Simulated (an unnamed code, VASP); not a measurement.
# One calculation of InO5, two programs

```xyz
6
Lattice="0.0000 3.2523 3.2523 3.2523 0.0000 3.2523 3.2523 3.2523 0.0000" Properties=species:S:1:pos:R:3 pbc="T T T"
In    0.0000    0.0000    0.0000
O     4.0654    4.0654    2.4392
O     4.0654    2.4392    4.0654
O     2.4392    4.0654    4.0654
O     2.4392    2.4392    2.4392
O     4.8785    4.8785    4.8785
```

Change from the starting cell: species swapped into the ErCu5 type (F-43m, No. 216).

Alike in both runs: task relaxation of cell and atoms; functional PBE; k mesh 4 × 4 × 4; occupations gaussian, width 0.1 eV; collinear spin.

|  | VASP | unnamed code |
| --- | --- | --- |
| version | VASP 6.6.1 | unnamed code |
| potentials or method | VASP PAW PBE potentials, release 64 (In_d, O) | scalar-relativistic, plane waves, PAW |
| plane-wave cutoff (eV) | 600 | 420 |
| valence electrons in the cell | 43 | 43 |

```csv
,VASP,unnamed code,unnamed code less VASP
"gap on the k mesh at the Fermi level, each at its own relaxed structure (eV)",none,none,-
net moment per atom (μB),0.76,0.76,+0.001
size of the moment on the site where the two differ most (μB),1.02,1.19,+0.170
relaxed volume (Å³/atom),9.93,9.94,+0.020
relaxed length of the cell vector where the two differ most in proportion (Å),4.383,4.386,+0.0029
```

Site moments also hang on the region over which each program counts them. A gap of «none» marks a metal or a gap that the smearing closes.

The k mesh is coarse, so the values compare programs but aren't converged.

Time and hardware:

- unnamed code: 21 s of wall time on 1 thread of an Arm Neoverse V2, started by `dft run input.yaml --threads 1 --pin off --max-ram 2560MiB --backend cpu --events-out ev --progress --plain --runs-dir out`.

Each run was timed once on a host shared with other jobs, which can slow it. The unnamed code's time covers its whole relaxation, of 7 steps. The unnamed code was a development build.
